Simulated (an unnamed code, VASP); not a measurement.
Hf2Si: VASP beside the unnamed code

```xyz
3
Lattice="4.7378 0.0000 0.0000 -2.3689 4.1031 0.0000 0.0000 0.0000 2.8200" Properties=species:S:1:pos:R:3 pbc="T T T"
Hf    0.0000    2.7354    1.4100
Hf    2.3689    1.3677    1.4100
Si    0.0000    0.0000    0.0000
```

Alike in both runs: task relaxation of cell and atoms; functional r2SCAN; k mesh 12 × 12 × 16; occupations gaussian, width 0.1 eV; no spin polarisation.

```csv
,VASP,unnamed code
version,VASP 6.6.1,unnamed code
potentials or method,"VASP PAW PBE potentials, release 64 (Hf_pv, Si)","scalar-relativistic, plane waves, PAW"
plane-wave cutoff (eV),600,500
valence electrons in the cell,24,56
```

```tsv
	VASP	unnamed code	unnamed code less VASP
gap on the k mesh at the Fermi level, each at its own relaxed structure (eV)	none	none	-
relaxed volume (Å³/atom)	18.23	18.30	+0.066
relaxed length of the cell vector where the two differ most in proportion (Å)	4.732	4.738	+0.0063
```

VASP's potentials were made for PBE, not for r2SCAN. A gap of «none» marks a metal or a gap that the smearing closes. VASP's potentials hold 24 valence electrons a cell and the unnamed code's 56, so a difference there can come from the potentials and not from the codes.

Spin-orbit coupling is off throughout.

Run times:

- unnamed code: 165 s of wall time on 1 thread of an Arm Neoverse V1, started by `dft run input.yaml --threads 1 --pin off --max-ram 3072MiB --backend cpu --events-out ev --progress --plain --runs-dir out`.

Each run was timed once on a host shared with other jobs, which can slow it. The unnamed code's time covers its whole relaxation, of 4 steps. The unnamed code was a development build.
